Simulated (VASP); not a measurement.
## LiZnF3: single point with PBE

Crystal: LiZnF3.

```
CELL_PARAMETERS angstrom
2.91719 -2.92412 0.14554
2.91719 2.92412 0.14554
-0.24751 0.00000 3.95966
ATOMIC_POSITIONS crystal
Li 0.00000 0.00000 0.00000
Zn 0.50000 0.50000 0.00000
F 0.00000 0.50000 0.00000
F 0.50000 0.00000 0.00000
F 0.50000 0.50000 0.50000
```

The cell was generated, and may not be a known phase.

```json
{
 "Program": "VASP 6.6.1",
 "Task": "single point",
 "Functional": "PBE",
 "Potentials or basis": "VASP PAW PBE potentials, release 64 (Li_sv, Zn, F)",
 "Cutoff": "750 eV",
 "k mesh": "4 × 4 × 4",
 "Occupations": "gaussian, width 0.1 eV",
 "Spin": "no spin polarisation",
 "Dipole correction": "no",
 "Further INCAR settings": "ALGO = Normal; EDIFF = 1e-06; NBANDS = 26"
}
```

```
Pressure               : 0.2 GPa
Band gap on the k mesh : 3.28 eV (least direct gap 4.79 eV)
```

Stress tensor (GPa, compression positive):
```
0.19 0.00 0.16
0.00 0.12 0.00
0.16 0.00 0.43
```

Levels at points of the mesh, in eV from the valence-band top:
| k point | band 16 | band 17 | band 18 | band 19 | band 20 | band 21 |
| --- | --- | --- | --- | --- | --- | --- |
| (0.00, 0.00, 0.00) | -2.16 | -1.51 | -1.51 | 3.28 | 7.79 | 11.54 |
| (0.50, 0.00, 0.00) | -2.01 | -1.88 | -1.50 | 5.78 | 7.16 | 11.01 |
| (0.50, 0.50, 0.00) | -1.95 | -1.95 | -0.70 | 7.90 | 8.32 | 8.33 |
| (0.00, 0.00, 0.50) | -1.67 | -1.25 | -1.25 | 6.25 | 6.81 | 11.72 |
| (0.50, 0.00, 0.50) | -1.23 | -1.16 | -0.17 | 7.48 | 7.96 | 9.14 |
| (0.50, 0.50, 0.50) | -1.14 | -0.70 | 0.00 | 7.06 | 8.70 | 8.71 |

Run time: 62 s on 1 thread of Intel(R) Xeon(R) Processor (Emerald Rapids), on a shared host, peak memory 0.26 GiB.

A k mesh can miss the band edges.
